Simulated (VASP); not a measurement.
Cs3H, 8 atoms in the cell. The structure is cubic, space group Pm-3n (No. 223). The conventional cell has a = 6.757 Å, b = 6.757 Å, c = 6.757 Å, α = 90.00°, β = 90.00°, γ = 90.00°. Within 4.4 Å of Cs (site symmetry -4m2) lie 10 Cs at 3.38 to 4.14 Å and 4 H at 3.78 Å. Within 5.0 Å of H (site symmetry m-3) lie 12 Cs at 3.78 Å. The cell was generated, and may not be a known phase.

- Program: VASP 6.6.1
- Task: single point
- Functional: PBE
- Potentials or basis: VASP PAW PBE potentials, release 64 (Cs_sv, H)
- Cutoff: 520 eV
- k mesh: 4 × 4 × 4
- Occupations: gaussian, width 0.1 eV
- Spin: no spin polarisation
- Dipole correction: no
- Further INCAR settings: ALGO = Normal; EDIFF = 1e-07; NBANDS = 38

Potentials or basis: VASP PAW PBE potentials, release 64 (Cs_sv, H).

Command:

```sh
$ cat potpaw_PBE.64/Cs_sv/POTCAR potpaw_PBE.64/H/POTCAR > POTCAR
$ mpirun -np 1 vasp_std > vasp.out
```

Hardware: 1 thread of Intel(R) Xeon(R) 6975P-C (Granite Rapids), on a shared host.

Task: How long does it take, and how much memory?

Result: Run time: 65 s on 1 thread of Intel(R) Xeon(R) 6975P-C (Granite Rapids), on a shared host, peak memory 0.37 GiB. Counts: scf iterations 16, k points 10.
